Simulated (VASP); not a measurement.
Set up this calculation in VASP 6.6.1, as the native input.

| Property | Result |
| --- | --- |
| Task | single point |
| Functional | PBE |
| Potentials or basis | VASP PAW PBE potentials, release 64 (Si) |
| Cutoff | 400 eV |
| k mesh | 2 × 2 × 2 |
| Occupations | gaussian, width 0.05 eV |
| Spin | no spin polarisation |
| Dipole correction | no |
| Further INCAR settings | ALGO = Normal; EDIFF = 1e-06; NBANDS = 48 |

The structure of Si (a cell with a defect) lies in POSCAR:

```
Si
1.0
    0.0000000000      5.4300000000      5.4300000000
    5.4300000000      0.0000000000      5.4300000000
    5.4300000000      5.4300000000      0.0000000000
Si
17
Direct
    0.0174601289      0.0176802026     -0.0392209024
    0.1305839779      0.1312683241      0.1083412523
   -0.0260894107     -0.0252227440      0.4755220074
    0.1015443831      0.1018427256      0.6020779006
    0.0039741252      0.5025172192      0.0032757827
    0.1341913444      0.6238497238      0.1241116022
    0.0175679558      0.4605095764      0.5179535912
    0.1307486188      0.6076165746      0.6320046041
    0.5018211786      0.0045788214      0.0034751381
    0.6235521179      0.1345694291      0.1241432781
    0.4601690608      0.0179143646      0.5180793738
    0.6067696133      0.1316182320      0.6321880295
    0.5086282689      0.5090083794      0.0093151934
    0.6326450276      0.6332571823      0.1337730203
    0.5019963168      0.5028935543      0.5050874770
    0.6235811234      0.6239109576      0.6348772560
    0.8362950276      0.8367064457      0.3370344383
```

These files were run (other wordings do the same):

INCAR

```
SYSTEM = Si
PREC = Accurate
ENCUT = 400
EDIFF = 1E-6
ISMEAR = 0
SIGMA = 0.05
LREAL = .False.
LASPH = .True.
NELM = 120
ALGO = Normal
ISIF = 2
LWAVE = .False.
LCHARG = .True.
GGA = PE
LELF = .True.
LVHAR = .True.
NBANDS = 48
GGA_COMPAT = .False.
```

KPOINTS

```
regular mesh
0
Gamma
  2 2 2
  0 0 0
```

Potentials or basis: VASP PAW PBE potentials, release 64 (Si).

The run is started by

```bash
$ cat potpaw_PBE.64/Si/POTCAR > POTCAR
$ mpirun -np 1 vasp_std > vasp.out
```

Results of the run:

```json
{
  "Pressure": "4.3 GPa",
  "Largest force": "0.012 eV/Å",
  "Band gap on the k mesh": "zero (bands 34 and 35 overlap by 0.07 eV)"
}
```

Caveat: the k points lie up to 0.50 Å⁻¹ apart.

Run time: 2.4 min on 1 thread of Intel Xeon 8481C, on a shared host, peak memory 0.34 GiB.
